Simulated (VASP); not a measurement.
# BP (R3m) in VASP: further runs, part 2 of 2

VASP 6.6.1. Earlier steps stand in the parts before.

## (4) Single point, r2SCAN (epitaxial 111 strain -2.0%)

Contents of POSCAR:

```
BP
1.0
    0.0359308452      2.2588802008      2.2588802008
    2.2588802008      0.0359308452      2.2588802008
    2.2588802008      2.2588802008      0.0359308452
B P
1 1
Direct
    0.0006742331      0.0006742331      0.0006742331
    0.2493257669      0.2493257669      0.2493257669
```

Contents of INCAR.step1:

```
  PREC = Accurate
  ENCUT = 520
  ISMEAR = 0
  SIGMA = 0.01
  LREAL = False
  LASPH = True
  NELM = 80
  NBANDS = 11
  GGA = PE
  ALGO = Normal
  EDIFF = 1E-4
  LWAVE = True
  LCHARG = False
```

Contents of INCAR.step2:

```
  PREC = Accurate
  ENCUT = 520
  EDIFF = 1E-7
  ISMEAR = 0
  SIGMA = 0.01
  LREAL = False
  LASPH = True
  NELM = 80
  ALGO = Normal
  ISIF = 2
  LWAVE = False
  LCHARG = False
  METAGGA = R2SCAN
  LMIXTAU = True
  NBANDS = 11
  ISTART = 1
```

Contents of KPOINTS:

```
regular mesh
0
Gamma
  10 10 10
```

Potentials or basis: VASP PAW PBE potentials, release 64 (B, P).

Run with:

```
cat potpaw_PBE.64/B/POTCAR potpaw_PBE.64/P/POTCAR > POTCAR
cp INCAR.step1 INCAR
mpirun -np 1 vasp_std > vasp.out
cp INCAR.step2 INCAR
mpirun -np 1 vasp_std > vasp.out
```

OUTCAR:

```text
PREC = Accurate
   ENCUT = 520
   EDIFF = 1E-7
   ISMEAR = 0
   LREAL = False
   LASPH = True
   NELM = 80
   ISIF = 2
   METAGGA = R2SCAN
   ISTART = 1

 ion  position               nearest neighbor table
   1  0.001  0.001  0.001-   2 1.93   2 1.93   2 1.93   2 1.96
   2  0.249  0.249  0.249-   1 1.93   1 1.93   1 1.93   1 1.96

  LATTYP: Found a trigonal (rhomboedric) cell.
 ALAT       =     3.1947410770
 COS(alpha) =     0.5158412274

  Lattice vectors:

 A1 = (   0.0359308452,   2.2588802008,   2.2588802008)
 A2 = (   2.2588802008,   0.0359308452,   2.2588802008)
 A3 = (   2.2588802008,   2.2588802008,   0.0359308452)

Analysis of symmetry for initial positions (statically):
=====================================================================
 Subroutine PRICEL returns:
 Original cell was already a primitive cell.

 Routine SETGRP: Setting up the symmetry group for a
 trigonal (rhombohedral) supercell.

 Subroutine GETGRP returns: Found  6 space group operations
 (whereof  6 operations were pure point group operations)
 out of a pool of 12 trial point group operations.

The static configuration has the point symmetry C_3v.

Analysis of symmetry for dynamics (positions and initial velocities):
=====================================================================
 Subroutine PRICEL returns:
 Original cell was already a primitive cell.

 Routine SETGRP: Setting up the symmetry group for a
 trigonal (rhombohedral) supercell.

 Subroutine GETGRP returns: Found  6 space group operations
 (whereof  6 operations were pure point group operations)
 out of a pool of 12 trial point group operations.

The dynamic configuration has the point symmetry C_3v.

 Subroutine INISYM returns: Found  6 space group operations
 (whereof  6 operations are pure point group operations),
 and found     1 'primitive' translations

----------------------------------------------------------------------------------------

                                     Primitive cell

  volume of cell :      22.5021
[... 117 lines left out ...]
   IVDW    =     0    specifies the selected vdW correction
   LEPSILON=     F    determine dielectric tensor
   LRPA    =     F    only Hartree local field effects (RPA)
 non-spin polarized calculation
 Gauss-broadening in eV      SIGMA  =   0.01
  energy-cutoff  :      520.00
  volume of cell :       22.50
 maximum number of plane-waves:       617
   NGX = 11   NGY = 11   NGZ = 11

 number of electron       8.0000000 magnetization

 Free energy of the ion-electron system (eV)
  ---------------------------------------------------
  ext. energy  EPLUGINS =         0.00000000
  ---------------------------------------------------
  free energy    TOTEN  =       -17.28525750 eV

  energy without entropy =      -17.28525750  energy(sigma->0) =      -17.28525750

 E-fermi :   8.0505     XC(G=0): -11.6720

 val. band max:        7.9241666986   @ k =   0.0000   0.0000   0.0000
 cond. band min:       9.2158626175   @ k =   0.4000   0.4000  -0.0000
 fundamental gap:      1.2916959189
 Fermi energy:         8.0504536725

 k-point     1 :       0.0000    0.0000    0.0000
  band No.  band energies     occupation
      1      -8.7691      2.00000
      2       7.6784      2.00000
      3       7.9242      2.00000
      4       7.9242      2.00000
      5      11.2315      0.00000
      6      11.6875      0.00000
      7      11.6875      0.00000
      8      16.4961      0.00000
      9      20.5542      0.00000
     10      20.6013      0.00000
     11      20.6013      0.00000
[... 309 lines left out ...]
 k-point    24 :       0.4000    0.3000   -0.0000
  band No.  band energies     occupation
      1      -5.5656      2.00000
      2       1.2658      2.00000
      3       3.5232      2.00000
      4       3.8734      2.00000
      5       9.7840      0.00000
      6      11.8935      0.00000
      7      18.1299      0.00000
      8      18.3703      0.00000
      9      23.2978      0.00000
     10      24.1411      0.00000
     11      26.5134      0.00000

 [... further k-points ...]

------------------------ aborting loop because EDIFF is reached ----------------------------------------

  FORCE on cell =-STRESS in cart. coord.  units (eV):
  Direction    XX          YY          ZZ          XY          YZ          ZX
  --------------------------------------------------------------------------------------
  -------------------------------------------------------------------------------------
  Total        0.8647149      0.8647149      0.8647149     -0.4755487     -0.4755487     -0.4755487
  in kB       61.5688163     61.5688163     61.5688163    -33.8596789    -33.8596789    -33.8596789
  external PRESSURE =      61.5688163 kB  Pullay stress =       0.0000000 kB

 VOLUME and BASIS-vectors are now :
 -----------------------------------------------------------------------------
  energy-cutoff  :      520.00
  volume of cell :       22.50
      direct lattice vectors                 reciprocal lattice vectors
     0.035930845  2.258880201  2.258880201    -0.226701181  0.223151623  0.223151623
     2.258880201  0.035930845  2.258880201     0.223151623 -0.226701181  0.223151623
     2.258880201  2.258880201  0.035930845     0.223151623  0.223151623 -0.226701181

 POSITION                                       TOTAL-FORCE (eV/Angst)
 -----------------------------------------------------------------------------------
      0.00307      0.00307      0.00307        -0.002132     -0.002132     -0.002132
      1.13535      1.13535      1.13535         0.002132      0.002132      0.002132
 -----------------------------------------------------------------------------------
    total drift:                               -0.000035     -0.000035     -0.000035

  FREE ENERGIE OF THE ION-ELECTRON SYSTEM (eV)
  ---------------------------------------------------
  free  energy   TOTEN  =       -17.2852575017 eV

  energy  without entropy=      -17.2852575017  energy(sigma->0) =      -17.28525750
```

OUTCAR.step1:

```text
PREC = Accurate
   ENCUT = 520
   ISMEAR = 0
   LREAL = False
   LASPH = True
[... 558 lines left out ...]
      0.00307      0.00307      0.00307         0.010594      0.010594      0.010594
      1.13535      1.13535      1.13535        -0.010594     -0.010594     -0.010594
 -----------------------------------------------------------------------------------
    total drift:                               -0.000313     -0.000313     -0.000313

  FREE ENERGIE OF THE ION-ELECTRON SYSTEM (eV)
  ---------------------------------------------------
  free  energy   TOTEN  =       -12.8970825608 eV

  energy  without entropy=      -12.8970825608  energy(sigma->0) =      -12.89708256
```

Run time: 91 s. Hardware: 1 thread of Intel Xeon 8259CL, shared host; peak memory 0.15 GiB.

Results:

| Property | Result |
| --- | --- |
| Free energy | -17.2853 eV |
| Pressure | 6.2 GPa |
| Largest force | 0.004 eV/Å |
| Band gap on the k mesh | 1.29 eV (least direct gap 3.31 eV) |

Forces on the atoms (eV/Å):
```
B   -0.002 -0.002 -0.002
P    0.002  0.002  0.002
```

Stress tensor (GPa, compression positive):
```
 6.16 -3.39 -3.39
-3.39  6.16 -3.39
-3.39 -3.39  6.16
```

Caveat: the cell differs from its parent crystal (epitaxial 111 strain -2.0%); the cell stands under pressure; the PAW data sets were made with another functional, which shifts forces and pressure a little.

## (5) Single point, r2SCAN (epitaxial 111 strain -1.0%)

Contents of POSCAR:

```
BP
1.0
    0.0179056203      2.2635381325      2.2635381325
    2.2635381325      0.0179056203      2.2635381325
    2.2635381325      2.2635381325      0.0179056203
B P
1 1
Direct
    0.0003197658      0.0003197658      0.0003197658
    0.2496802342      0.2496802342      0.2496802342
```

Contents of INCAR.step1:

```
ALGO = Normal
EDIFF = 1E-4
ENCUT = 520
GGA = PE
ISMEAR = 0
LASPH = True
LCHARG = False
LREAL = False
LWAVE = True
NBANDS = 11
NELM = 100
PREC = Accurate
SIGMA = 0.01
```

Contents of INCAR.step2:

```
ALGO = Normal
EDIFF = 1E-7
ENCUT = 520
ISIF = 2
ISMEAR = 0
ISTART = 1
LASPH = True
LCHARG = False
LMIXTAU = True
LREAL = False
LWAVE = False
METAGGA = R2SCAN
NBANDS = 11
NELM = 100
PREC = Accurate
SIGMA = 0.01
```

Contents of KPOINTS:

```
k-points
0
Gamma
  10 10 10
```

Potentials or basis: VASP PAW PBE potentials, release 64 (B, P).

Run with:

```
cat potpaw_PBE.64/B/POTCAR potpaw_PBE.64/P/POTCAR > POTCAR
cp INCAR.step1 INCAR
mpirun -np 1 vasp_std > vasp.out
cp INCAR.step2 INCAR
mpirun -np 1 vasp_std > vasp.out
```

OUTCAR:

```text
EDIFF = 1E-7
   ENCUT = 520
   ISIF = 2
   ISMEAR = 0
   ISTART = 1
   LASPH = True
   LREAL = False
   METAGGA = R2SCAN
   NELM = 100
   PREC = Accurate

 ion  position               nearest neighbor table
   1  0.000  0.000  0.000-   2 1.95   2 1.95   2 1.95   2 1.96
   2  0.250  0.250  0.250-   1 1.95   1 1.95   1 1.95   1 1.96

  LATTYP: Found a trigonal (rhomboedric) cell.
 ALAT       =     3.2011764034
 COS(alpha) =     0.5078945658

  Lattice vectors:

 A1 = (   0.0179056203,   2.2635381325,   2.2635381325)
 A2 = (   2.2635381325,   0.0179056203,   2.2635381325)
 A3 = (   2.2635381325,   2.2635381325,   0.0179056203)

Analysis of symmetry for initial positions (statically):
=====================================================================
 Subroutine PRICEL returns:
 Original cell was already a primitive cell.

 Routine SETGRP: Setting up the symmetry group for a
 trigonal (rhombohedral) supercell.

 Subroutine GETGRP returns: Found  6 space group operations
 (whereof  6 operations were pure point group operations)
 out of a pool of 12 trial point group operations.

[... 172 lines left out ...]
      2       7.5447      2.00000
      3       7.6559      2.00000
      4       7.6559      2.00000
      5      11.1418      0.00000
      6      11.3595      0.00000
      7      11.3595      0.00000
      8      15.9477      0.00000
      9      20.1746      0.00000
     10      20.3210      0.00000
     11      20.3210      0.00000
[... 309 lines left out ...]
 k-point    24 :       0.4000    0.3000   -0.0000
  band No.  band energies     occupation
      1      -5.6684      2.00000
      2       1.0677      2.00000
      3       3.3274      2.00000
      4       3.7785      2.00000
      5       9.6134      0.00000
      6      11.6142      0.00000
      7      17.8454      0.00000
      8      17.9636      0.00000
      9      22.8859      0.00000
     10      23.7676      0.00000
     11      26.0397      0.00000

 [... further k-points ...]

------------------------ aborting loop because EDIFF is reached ----------------------------------------

  FORCE on cell =-STRESS in cart. coord.  units (eV):
  Direction    XX          YY          ZZ          XY          YZ          ZX
  --------------------------------------------------------------------------------------
  -------------------------------------------------------------------------------------
  Total        0.3831282      0.3831282      0.3831282     -0.2322843     -0.2322843     -0.2322843
  in kB       26.7821337     26.7821337     26.7821337    -16.2375684    -16.2375684    -16.2375684
  external PRESSURE =      26.7821337 kB  Pullay stress =       0.0000000 kB

 VOLUME and BASIS-vectors are now :
 -----------------------------------------------------------------------------
  energy-cutoff  :      520.00
  volume of cell :       22.92
      direct lattice vectors                 reciprocal lattice vectors
     0.017905620  2.263538132  2.263538132    -0.223531598  0.221777238  0.221777238
     2.263538132  0.017905620  2.263538132     0.221777238 -0.223531598  0.221777238
     2.263538132  2.263538132  0.017905620     0.221777238  0.221777238 -0.223531598

 POSITION                                       TOTAL-FORCE (eV/Angst)
 -----------------------------------------------------------------------------------
      0.00145      0.00145      0.00145        -0.000857     -0.000857     -0.000857
      1.13479      1.13479      1.13479         0.000857      0.000857      0.000857
 -----------------------------------------------------------------------------------
    total drift:                               -0.000008     -0.000008     -0.000008

  FREE ENERGIE OF THE ION-ELECTRON SYSTEM (eV)
  ---------------------------------------------------
  free  energy   TOTEN  =       -17.3055039527 eV

  energy  without entropy=      -17.3055039527  energy(sigma->0) =      -17.30550395
```

OUTCAR.step1:

```text
EDIFF = 1E-4
   ENCUT = 520
   GGA = PE
   ISMEAR = 0
   LASPH = True
[... 557 lines left out ...]
 -----------------------------------------------------------------------------------
      0.00145      0.00145      0.00145         0.005284      0.005284      0.005284
      1.13479      1.13479      1.13479        -0.005284     -0.005284     -0.005284
 -----------------------------------------------------------------------------------
    total drift:                               -0.000159     -0.000159     -0.000159

  FREE ENERGIE OF THE ION-ELECTRON SYSTEM (eV)
  ---------------------------------------------------
  free  energy   TOTEN  =       -12.9206872089 eV

  energy  without entropy=      -12.9206872089  energy(sigma->0) =      -12.92068721
```

Run time: 90 s. Hardware: 1 thread of Intel Xeon 8259CL, shared host; peak memory 0.16 GiB.

Results:

```yaml
Free_energy: -17.3055 eV
Pressure: 2.7 GPa
Band_gap_on_the_k_mesh: 1.38 eV (least direct gap 3.49 eV)
```

Caveat: the cell differs from its parent crystal (epitaxial 111 strain -1.0%); the PAW data sets were made with another functional, which shifts forces and pressure a little.

## (6) Overview

| cell | gap on the mesh (eV) | pressure (GPa) | largest force (eV/Å) |
| --- | --- | --- | --- |
| a = 3.182 Å, angles 57.9°, 2 atoms | 0.98 | 14.0 | 0.01 |
| a = 3.188 Å, angles 58.4°, 2 atoms | 1.16 | 9.9 | 0.01 |
| a = 3.195 Å, angles 58.9°, 2 atoms | 1.29 | 6.2 | - |
| a = 3.201 Å, angles 59.5°, 2 atoms | 1.38 | 2.7 | - |

Alike in all rows: task single point; level r2SCAN; potentials or basis VASP PAW PBE potentials, release 64 (B, P); no spin polarisation; k mesh 10 × 10 × 10; cutoff (eV) 520; smearing gaussian 0.01 eV.

Caveats: the PAW data sets were made with another functional, which shifts forces and pressure a little; the cell stands under pressure (at least some runs).

Total energies depend on the potentials used, so only differences within one code and one set of settings carry meaning.
